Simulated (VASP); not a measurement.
System: N, in a box.

```
N
1.0
    10.50000    0.00000    0.00000
     0.00000   11.00000    0.00000
     0.00000    0.00000   11.50000
N
1
Direct
  0.50000 0.50455 0.50000
```

Base run:

| Quantity | Value |
| --- | --- |
| Program | VASP 6.6.1 |
| Functional | PBEsol |
| Potentials or basis | VASP PAW PBE potentials, release 64 (N) |
| Cutoff | 520 eV |
| k mesh | 1 × 1 × 1 |
| Occupations | gaussian, width 0.005 eV |
| Spin | collinear spin, ferromagnetic start |
| Starting moments | [3.1] μB |

Its results: gap between the frontier levels 4.25 eV; net moment 3.00 μB per cell; site moments N +1.94 μB.

The run is repeated on the same cell with these changes: functional from PBEsol to r2SCAN; cutoff from 520 eV to 580 eV; further incar settings from ALGO = Normal; EDIFF = 1e-06; NBANDS = 12; NELMDL = -8 to ALGO = Normal; EDIFF = 1e-06; NBANDS = 12. What comes out?

Gap between the frontier levels 5.71 eV; net moment 3.00 μB per cell; site moments N +1.99 μB.

Wall-clock times: PBEsol single point, 1.9 min; r2SCAN single point, 12 min. They ran on one MPI rank of Intel Xeon 8481C. Launch command: `mpirun -np 1 vasp_gam > vasp.out`. This isn't a like-for-like benchmark. The hosts were shared with other jobs, which can slow a run.
